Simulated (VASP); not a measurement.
# Fe3As (Fm-3m) in VASP: single point with r2SCAN

Aim: the single point of Fe3As with r2SCAN.

Program: VASP 6.6.1. These are calculated values, not measurements. Logs are shortened: lines on timing, memory, paths and dates and some standing lists are left out, and cuts for length are marked.

### Step 1. The cell of the first run

It takes space group Fm-3m (No. 225, cubic). The conventional cell has a = 5.583 Å, b = 5.583 Å, c = 5.583 Å, α = 90.00°, β = 90.00°, γ = 90.00°. Within 3.2 Å of As (site symmetry m-3m) lie 14 Fe at 2.42 to 2.79 Å. Within 3.2 Å of Fe (site symmetry m-3m) lie 8 Fe at 2.42 Å and 6 As at 2.79 Å. Fe (site symmetry -43m) has 4 As at 2.42 Å and 10 Fe at 2.42 to 2.79 Å within 3.2 Å.

### Step 2. Single point, r2SCAN

POSCAR reads:

```
Fe3As
1.0
    0.0000000000      2.7914760014      2.7914760014
    2.7914760014      0.0000000000      2.7914760014
    2.7914760014      2.7914760014      0.0000000000
As Fe
1 3
Direct
    0.0000000000      0.0000000000      0.0000000000
    0.5000000000      0.5000000000      0.5000000000
    0.2500000000      0.2500000000      0.2500000000
    0.7500000000      0.7500000000      0.7500000000
```

INCAR.step1 reads:

```
PREC = Accurate
ENCUT = 660
ISMEAR = -1
SIGMA = 0.1
LREAL = F
LASPH = T
NELM = 120
NBANDS = 22
GGA = PE
ALGO = Normal
EDIFF = 1E-5
LWAVE = T
LCHARG = F
GGA_COMPAT = F
```

INCAR.step2 reads:

```
PREC = Accurate
ENCUT = 660
EDIFF = 1E-6
ISMEAR = -1
SIGMA = 0.1
LREAL = F
LASPH = T
NELM = 120
ALGO = Normal
ISIF = 2
LWAVE = F
LCHARG = F
METAGGA = R2SCAN
LMIXTAU = T
NBANDS = 22
ISTART = 1
GGA_COMPAT = F
```

KPOINTS reads:

```
Automatic mesh
0
Gamma
  5 5 5
```

Potentials or basis: VASP PAW PBE potentials, release 64 (As, Fe).

The run is started by

```console
cat potpaw_PBE.64/As/POTCAR potpaw_PBE.64/Fe/POTCAR > POTCAR
cp INCAR.step1 INCAR
mpirun -np 1 vasp_std > vasp.out
cp INCAR.step2 INCAR
mpirun -np 1 vasp_std > vasp.out
```

OUTCAR:

```text
PREC = Accurate
   ENCUT = 660
   EDIFF = 1E-6
   ISMEAR = -1
   LREAL = F
   LASPH = T
   NELM = 120
   ISIF = 2
   METAGGA = R2SCAN
   ISTART = 1

 ion  position               nearest neighbor table
   1  0.000  0.000  0.000-   3 2.42   4 2.42   4 2.42   4 2.42   4 2.42   3 2.42   3 2.42   3 2.42
                             2 2.79   2 2.79   2 2.79   2 2.79   2 2.79   2 2.79
   2  0.500  0.500  0.500-   3 2.42   4 2.42   3 2.42   3 2.42   3 2.42   4 2.42   4 2.42   4 2.42
                             1 2.79   1 2.79   1 2.79   1 2.79   1 2.79   1 2.79
   3  0.250  0.250  0.250-   1 2.42   2 2.42   1 2.42   1 2.42   1 2.42   2 2.42   2 2.42   2 2.42
                             4 2.79   4 2.79   4 2.79   4 2.79   4 2.79   4 2.79
   4  0.750  0.750  0.750-   1 2.42   2 2.42   2 2.42   2 2.42   2 2.42   1 2.42   1 2.42   1 2.42
                             3 2.79   3 2.79   3 2.79   3 2.79   3 2.79   3 2.79

  LATTYP: Found a face centered cubic cell.
 ALAT       =     5.5829520028

  Lattice vectors:

 A1 = (   0.0000000000,   2.7914760014,   2.7914760014)
 A2 = (   2.7914760014,   0.0000000000,   2.7914760014)
 A3 = (   2.7914760014,   2.7914760014,   0.0000000000)

Analysis of symmetry for initial positions (statically):
=====================================================================
 Subroutine PRICEL returns:
 Original cell was already a primitive cell.

 Routine SETGRP: Setting up the symmetry group for a
 face centered cubic supercell.

 Subroutine GETGRP returns: Found 48 space group operations
 (whereof 48 operations were pure point group operations)
 out of a pool of 48 trial point group operations.

The static configuration has the point symmetry O_h .

Analysis of symmetry for dynamics (positions and initial velocities):
=====================================================================
 Subroutine PRICEL returns:
 Original cell was already a primitive cell.

 Routine SETGRP: Setting up the symmetry group for a
 face centered cubic supercell.

 Subroutine GETGRP returns: Found 48 space group operations
 (whereof 48 operations were pure point group operations)
 out of a pool of 48 trial point group operations.

The dynamic configuration has the point symmetry O_h .

 Subroutine INISYM returns: Found 48 space group operations
 (whereof 48 operations are pure point group operations),
 and found     1 'primitive' translations

----------------------------------------------------------------------------------------

                                     Primitive cell

  volume of cell :      43.5043

  direct lattice vectors                    reciprocal lattice vectors
     0.000000000  2.791476001  2.791476001    -0.179116711  0.179116711  0.179116711
     2.791476001  0.000000000  2.791476001     0.179116711 -0.179116711  0.179116711
     2.791476001  2.791476001  0.000000000     0.179116711  0.179116711 -0.179116711

  length of vectors
     3.947743220  3.947743220  3.947743220     0.310239244  0.310239244  0.310239244

  position of ions in fractional coordinates (direct lattice)
     0.000000000  0.000000000  0.000000000
     0.500000000  0.500000000  0.500000000
     0.250000000  0.250000000  0.250000000
     0.750000000  0.750000000  0.750000000

  ion indices of the primitive-cell ions
   primitive index   ion index
                 1           1
                 2           2
                 3           3
                 4           4

----------------------------------------------------------------------------------------

 KPOINTS: Automatic mesh

Automatic generation of k-mesh.
 Grid dimensions read from file:
 generate k-points for:    5    5    5

 Generating k-lattice:

  Cartesian coordinates                     Fractional coordinates (reciprocal lattice)
    -0.035823342  0.035823342  0.035823342     0.200000000  0.000000000  0.000000000
     0.035823342 -0.035823342  0.035823342     0.000000000  0.200000000  0.000000000
     0.035823342  0.035823342 -0.035823342     0.000000000  0.000000000  0.200000000

  Length of vectors
     0.062047849  0.062047849  0.062047849

  Shift w.r.t. Gamma in fractional coordinates (k-lattice)
     0.000000000  0.000000000  0.000000000

 Subroutine IBZKPT returns following result:
 ===========================================

 Found     10 irreducible k-points:

 Following reciprocal coordinates:
            Coordinates               Weight
  0.000000  0.000000  0.000000      1.000000
  0.200000  0.000000  0.000000      8.000000
  0.400000  0.000000  0.000000      8.000000
  0.200000  0.200000  0.000000      6.000000
  0.400000  0.200000  0.000000     24.000000
 -0.400000  0.200000  0.000000     24.000000
 -0.200000  0.200000  0.000000     12.000000
  0.400000  0.400000  0.000000      6.000000
 -0.400000  0.400000  0.000000     12.000000
 -0.400000  0.400000  0.200000     24.000000
   k-points           NKPTS =     10   k-points in BZ     NKDIM =     10   number of bands    NBANDS=     22
   number of dos      NEDOS =    301   number of ions     NIONS =      4
   total plane-waves  NPLWV =  46656
   dimension x,y,z NGX =    36 NGY =   36 NGZ =   36
   dimension x,y,z NGXF=    72 NGYF=   72 NGZF=   72
   ions per type =               1   3
   NGX,Y,Z   is equivalent  to a cutoff of  15.16, 15.16, 15.16 a.u.
   NGXF,Y,Z  is equivalent  to a cutoff of  30.32, 30.32, 30.32 a.u.
 SYSTEM =  unknown system
   PREC   = accura    normal or accurate (medium, high low for compatibility)
   ISTART =      1    job   : 0-new  1-cont  2-samecut
   ICHARG =      0    charge: 1-file 2-atom 10-const
   ISPIN  =      1    spin polarized calculation?
   LNONCOLLINEAR =      F non collinear calculations
   LSORBIT =      F    spin-orbit coupling
   LASPH  =      T    aspherical Exc in radial PAW
   ENCUT  =  660.0 eV  48.51 Ry    6.96 a.u.   8.27  8.27  8.27*2*pi/ulx,y,z
   NELM   =    120;   NELMIN=  2; NELMDL=  0     # of ELM steps
   EDIFF  = 0.1E-05   stopping-criterion for ELM
   LREAL  =      F    real-space projection
   EDIFFG = 0.1E-04   stopping-criterion for IOM
   NSW    =      0    number of steps for IOM
   IBRION =     -1    ionic relax: 0-MD 1-quasi-New 2-CG
   NFREE  =      0    steps in history (QN), initial steepest desc. (CG)
   ISIF   =      2    stress and relaxation
   ISYM   =      2    0-nonsym 1-usesym 2-fastsym
   POTIM  = 0.5000    time-step for ionic-motion
   TEBEG  =    0.0;   TEEND  =   0.0 temperature during run
   PSTRESS=    0.0 pullay stress
   NELECT =      29.0000    total number of electrons
   NUPDOWN=      -1.0000    fix difference up-down
   EMIN   =  10.00;   EMAX   =-10.00  energy-range for DOS
   EFERMI =   0.00;   METHOD = LEGACY
   ISMEAR =    -1;   SIGMA  =   0.10  broadening in eV -4-tet -1-fermi 0-gaus
   EFERMI_NEDOS =   21; number of points for ismear=-14 and -15
   IALGO  =     38    algorithm
   IMIX   =      4    mixing-type and parameters
     AMIX     =   0.40;   BMIX     =  1.00
     AMIX_MAG =   1.60;   BMIX_MAG =  1.00
  volume/ion in A,a.u.               =      10.88        73.40
  Fermi-wavevector in a.u.,A,eV,Ry     =   1.430091  2.702480 27.826085  2.045160
  Thomas-Fermi vector in A             =   2.549974
   LORBIT       =      0    0 simple, 1 ext, 2 COOP (PROOUT), +10 PAW based schemes
   METAGGA = R2SCAN    functional components
   LHFCALC =     F    Hartree Fock is set to
   AEXX    =    0.0000 exact exchange contribution
   IVDW    =     0    specifies the selected vdW correction
   LEPSILON=     F    determine dielectric tensor
   LRPA    =     F    only Hartree local field effects (RPA)
 non-spin polarized calculation
  energy-cutoff  :      660.00
  volume of cell :       43.50
 maximum number of plane-waves:      1692
 NGX is ok and might be reduce to    36

 number of electron      28.9999999 magnetization

 Free energy of the ion-electron system (eV)
  ---------------------------------------------------
  ext. energy  EPLUGINS =         0.00000000
  ---------------------------------------------------
  free energy    TOTEN  =       -55.20646230 eV

  energy without entropy =      -54.90564706  energy(sigma->0) =      -55.05605468

 E-fermi :   8.6256     XC(G=0): -14.4426

 val. band max:        8.5983510972   @ k =   0.4000   0.0000   0.0000
 cond. band min:       8.6265952426   @ k =   0.4000   0.4000   0.0000
 fundamental gap:      0.0282441453
 Fermi energy:         8.6255888851

 k-point     1 :       0.0000    0.0000    0.0000
  band No.  band energies     occupation
      1      -6.6834      2.00000
      2       2.8496      2.00000
      3       2.8496      2.00000
      4       2.8496      2.00000
      5       4.2533      2.00000
      6       4.2533      2.00000
[... 14 lines left out ...]
     21      14.7033      0.00000
     22      14.7033      0.00000

 k-point     2 :       0.2000    0.0000    0.0000
  band No.  band energies     occupation
      1      -6.2314      2.00000
      2       1.8959      2.00000
      3       2.7514      2.00000
      4       2.7514      2.00000
      5       4.7340      2.00000
      6       4.7340      2.00000
[... 14 lines left out ...]
     21      14.0508      0.00000
     22      14.4438      0.00000

 k-point     3 :       0.4000    0.0000    0.0000
  band No.  band energies     occupation
      1      -5.2709      2.00000
      2       0.2431      2.00000
      3       2.6990      2.00000
      4       2.6990      2.00000
      5       5.4989      2.00000
      6       5.5006      2.00000
[... 14 lines left out ...]
     21      13.6238      0.00000
     22      13.6238      0.00000
[... 126 lines left out ...]
 k-point     9 :      -0.4000    0.4000    0.0000
  band No.  band energies     occupation
      1      -4.6896      2.00000
      2       0.6563      2.00000
      3       2.0306      2.00000
      4       3.2964      2.00000
      5       4.1105      2.00000
      6       5.2159      2.00000
[... 14 lines left out ...]
     21      15.1934      0.00000
     22      18.0382      0.00000

 k-point    10 :      -0.4000    0.4000    0.2000
  band No.  band energies     occupation
      1      -4.7892      2.00000
      2       0.8150      2.00000
      3       1.8972      2.00000
      4       2.7908      2.00000
      5       4.4905      2.00000
      6       5.4837      2.00000
[... 14 lines left out ...]
     21      14.8817      0.00000
     22      15.6807      0.00000

------------------------ aborting loop because EDIFF is reached ----------------------------------------

  FORCE on cell =-STRESS in cart. coord.  units (eV):
  Direction    XX          YY          ZZ          XY          YZ          ZX
  --------------------------------------------------------------------------------------
  -------------------------------------------------------------------------------------
  Total        0.2104124      0.2104124      0.2104124     -0.0000000      0.0000000     -0.0000000
  in kB        7.7490798      7.7490798      7.7490798     -0.0000000      0.0000000     -0.0000000
  external PRESSURE =       7.7490798 kB  Pullay stress =       0.0000000 kB

 VOLUME and BASIS-vectors are now :
 -----------------------------------------------------------------------------
  energy-cutoff  :      660.00
  volume of cell :       43.50
      direct lattice vectors                 reciprocal lattice vectors
     0.000000000  2.791476001  2.791476001    -0.179116711  0.179116711  0.179116711
     2.791476001  0.000000000  2.791476001     0.179116711 -0.179116711  0.179116711
     2.791476001  2.791476001  0.000000000     0.179116711  0.179116711 -0.179116711

 POSITION                                       TOTAL-FORCE (eV/Angst)
 -----------------------------------------------------------------------------------
      0.00000      0.00000      0.00000        -0.000000      0.000000     -0.000000
      2.79148      2.79148      2.79148        -0.000000      0.000000     -0.000000
      1.39574      1.39574      1.39574        -0.000000     -0.000000      0.000000
      4.18721      4.18721      4.18721         0.000000      0.000000     -0.000000
 -----------------------------------------------------------------------------------
    total drift:                                0.000000      0.000000      0.000000

  FREE ENERGIE OF THE ION-ELECTRON SYSTEM (eV)
  ---------------------------------------------------
  free  energy   TOTEN  =       -55.2064622993 eV

  energy  without entropy=      -54.9056470580  energy(sigma->0) =      -55.05605468
```

Run time: 87 s. Hardware: 1 thread of Intel Xeon 8481C, shared host; peak memory 0.22 GiB.

Results:

| Quantity | Value |
| --- | --- |
| Free energy | -55.2065 eV |
| Pressure | 0.8 GPa |
| Band gap on the k mesh | zero (an odd number of electrons rules out a gap without spin polarisation) |

Levels at points of the mesh, in eV from the Fermi level:
```tsv
k point	band 10	band 11	band 12	band 13	band 14	band 15	band 16	band 17	band 18	band 19
(0.00, 0.00, 0.00)	-0.61	-0.61	-0.61	-0.03	-0.03	0.12	0.12	0.64	2.73	2.73
```

Caveat: the k points lie up to 0.39 Å⁻¹ apart, too coarse for converged energies and pressures of a metal; the PAW data sets were made with another functional, which shifts forces and pressure a little; the run has no spin polarisation. Spin polarisation is off, so any magnetic state and its effect on volume and gap are missing.

The gap in the log of VASP goes by the Fermi energy; the results here count the filled bands.